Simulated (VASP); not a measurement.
Crystal: Ni.

```
Ni
1.0
    -1.76000   -3.52000   -1.76000
    -1.76000    0.00000   -1.76000
     1.76000    0.00000   -1.76000
Ni
2
Direct
  0.00000 0.00000 0.00000
  0.50000 0.00000 0.50000
```

Base run:

```yaml
Program: VASP 6.6.1
Functional: LDA
Potentials_or_basis: VASP PAW LDA potentials, release 64 (Ni)
Cutoff: 600 eV
k_mesh: 7 × 12 × 10
Occupations: fermi-dirac, width 0.1 eV
Spin: no spin polarisation
```

Its results: pressure -17.7 GPa.

**Question.** The run is repeated on the same cell with these changes: spin from no spin polarisation to collinear spin, ferromagnetic start; further incar settings from ALGO = Normal; EDIFF = 1e-06; NBANDS = 17; ISYM = 0 to ALGO = Normal; EDIFF = 1e-06; NBANDS = 21; ISYM = 0. What comes out?

**Answer.** Pressure -17.0 GPa; net moment 1.16 μB per cell; site moments Ni +0.58 μB.

Caveats: the cell stands under tension.

Of two timed runs behind this (LDA single point; inputs of 2 atoms), the shorter took 2.4 min of wall time and the longer 9.4 min, on one MPI rank of virtual AMD Turin. Launch command: `mpirun -np 1 vasp_std > vasp.out`. The hosts were shared, so the times are rough.
